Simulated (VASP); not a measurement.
Here is a VASP 6.6.1 calculation.

File INCAR:

```
  ALGO = Normal
  EDIFF = 1E-8
  ENCUT = 400
  GGA = PS
  GGA_COMPAT = False
  ISIF = 2
  ISMEAR = -1
  LASPH = True
  LCHARG = False
  LEFG = True
  LREAL = False
  LWAVE = False
  NBANDS = 12
  NELM = 120
  PREC = Accurate
  SIGMA = 0.08
```

File KPOINTS:

```
k-points
0
Gamma
  13 13 13
```

POSCAR

```
Tl
1.0
    3.2514303143      0.0000000000      0.0000000000
    0.0000000000      3.2514303143      0.0000000000
    0.0000000000      0.0000000000      3.2514303143
Tl
1
Direct
    0.0000000000      0.0000000000      0.0000000000
```

Potentials or basis: VASP PAW PBE potentials, release 64 (Tl_d).

Launch:

```bash
$ cat potpaw_PBE.64/Tl_d/POTCAR > POTCAR
$ mpirun -np 1 vasp_std > vasp.out
```

(1) Predict the band gap on the k mesh.

(2) Estimate the pressure.

Results:

(1) zero (an odd number of electrons rules out a gap without spin polarisation).

(2) -2.4 GPa.

Caveat: the PAW data sets were made with another functional, which shifts forces and pressure a little; spin-orbit coupling is left out, which moves the levels of the heavy elements.

Run time: the VASP run behind this took 17 s on one MPI rank of Intel Xeon 8481C. The host was shared with other jobs.
